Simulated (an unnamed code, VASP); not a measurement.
**Ti6Ge: VASP beside the unnamed code**

```
Ti Ge
1.0
    -3.23976    3.23976    3.01877
     3.23976   -3.23976    3.01877
     3.23976    3.23976   -3.01877
Ti Ge
6 1
Direct
  0.50000 0.50000 0.50000
  0.00000 0.00000 0.50000
  0.50000 0.00000 0.00000
  0.00000 0.50000 0.00000
  0.50000 0.00000 0.50000
  0.00000 0.50000 0.50000
  0.00000 0.00000 0.00000
```

Alike in both runs: functional PBE; k mesh 8 × 8 × 8; occupations gaussian, width 0.1 eV; no spin polarisation.

The unnamed code relaxed the structure, and its values are those at the end. VASP's run is a single point on that final structure, the one shown.

|  | VASP | unnamed code |
| --- | --- | --- |
| version | VASP 6.6.1 | unnamed code |
| potentials or method | VASP PAW PBE potentials, release 64 (Ti_sv, Ge_d) | scalar-relativistic, plane waves, PAW |
| plane-wave cutoff (eV) | 620 | 420 |
| valence electrons in the cell | 86 | 86 |

```tsv
	VASP	unnamed code	unnamed code less VASP
gap on the k mesh at the Fermi level (eV)	none	none	-
pressure (GPa)	-0.2	0.0	+0.18
```

A gap of «none» marks a metal or a gap that the smearing closes. The functional is the same, so the differences come from potentials, cutoffs and numerics.

Time and hardware:

|  | VASP | unnamed code |
| --- | --- | --- |
| wall time | not given | 237 s |
| run on | 4 cores (one MPI rank each) | 1 thread |
| processor | AMD EPYC 7R43 (Zen 3) | Intel Xeon at 2.7 GHz |
| launch command | `mpirun -np 4 vasp_std > vasp.out` | `dft run input.yaml --threads 1 --pin off --max-ram 2560MiB --backend cpu --events-out ev --progress --plain --runs-dir out` |

Each time is that of a single run on a shared host, so it is rough. The unnamed code's time covers its whole relaxation, of 9 steps. The unnamed code was a development build.
